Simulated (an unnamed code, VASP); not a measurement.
Two plane-wave programs on CdS

File INCAR:

```
PREC = Accurate
ENCUT = 600
EDIFF = 1E-7
ISMEAR = 0
SIGMA = 0.02
LREAL = False
LASPH = True
NELM = 60
ALGO = Normal
ISIF = 3
LWAVE = False
LCHARG = False
GGA = PE
IVDW = 12
IBRION = 2
NSW = 100
EDIFFG = -0.005
```

KPOINTS

```
regular mesh
0
Gamma
  6 6 6
```

Contents of POSCAR:

```
CdS
1.0
    4.2611695877      0.0000000000      0.0000000000
   -2.1305847939      3.6902811128      0.0000000000
    0.0000000000      0.0000000000      5.8041729400
Cd S
1 1
Direct
    0.0000000000      0.0000000000      0.4426919200
    0.6666666700      0.3333333300      0.4343080800
```

Input for the unnamed code:

```yaml
crystal:
  lattice:
    - [4.2611695877, 0.0, 0.0]
    - [-2.1305847939, 3.6902811128, 0.0]
    - [0.0, 0.0, 5.80417294]
  atoms:
    - { symbol: Cd, position: [0.0, 0.0, 0.44269192] }
    - { symbol: S, position: [0.66666667, 0.33333333, 0.43430808] }
basis:
  ecutwfc: 420
kpoints:
  mp_grid: { grid: [6, 6, 6] }
hamiltonian:
  xc: pbe
  dispersion: d3bj
scf:
  occupations: { method: gaussian, width: 0.02 }
output:
  forces: true
  stress: true
  eigenvalues: true
relax:
  adjacent_minimum: "off"
  f_tol: 0.005
  max_steps: 80
  cell: { stress_tol: 0.05 }
```

Alike in both runs: task relaxation of cell and atoms; functional PBE; dispersion D3(BJ); k mesh 6 × 6 × 6; occupations gaussian, width 0.02 eV; no spin polarisation.

|  | VASP | unnamed code |
| --- | --- | --- |
| version | VASP 6.6.1 | unnamed code |
| potentials or method | VASP PAW PBE potentials, release 64 (Cd, S), cutoff 600 eV | scalar-relativistic, plane waves, PAW |
| valence electrons in the cell | 18 | 26 |

|  | VASP | unnamed code | unnamed code less VASP |
| --- | --- | --- | --- |
| gap on the k mesh at the Fermi level, each at its own relaxed structure (eV) | 0.90 | 0.90 | +0.007 |
| relaxed volume (Å³/atom) | 27.88 | 27.83 | -0.045 |
| relaxed cell length with the largest relative difference (Å) | 4.103 | 4.098 | -0.0054 |

VASP's potentials hold 18 valence electrons a cell and the unnamed code's 26, so a difference there can come from the potentials and not from the codes.

Noted on VASP's run: the volume moved by over 15 %.

Time and hardware:

- unnamed code: 89 s of wall time on 1 thread of an Arm Neoverse V1, started by `dft run input.yaml --threads 1 --pin off --max-ram 2560MiB --backend cpu --events-out ev --progress --plain --runs-dir out`.

Each run was timed once on a shared host, so it is rough. The unnamed code's time covers its whole relaxation, of 18 steps. The unnamed code was a development build.
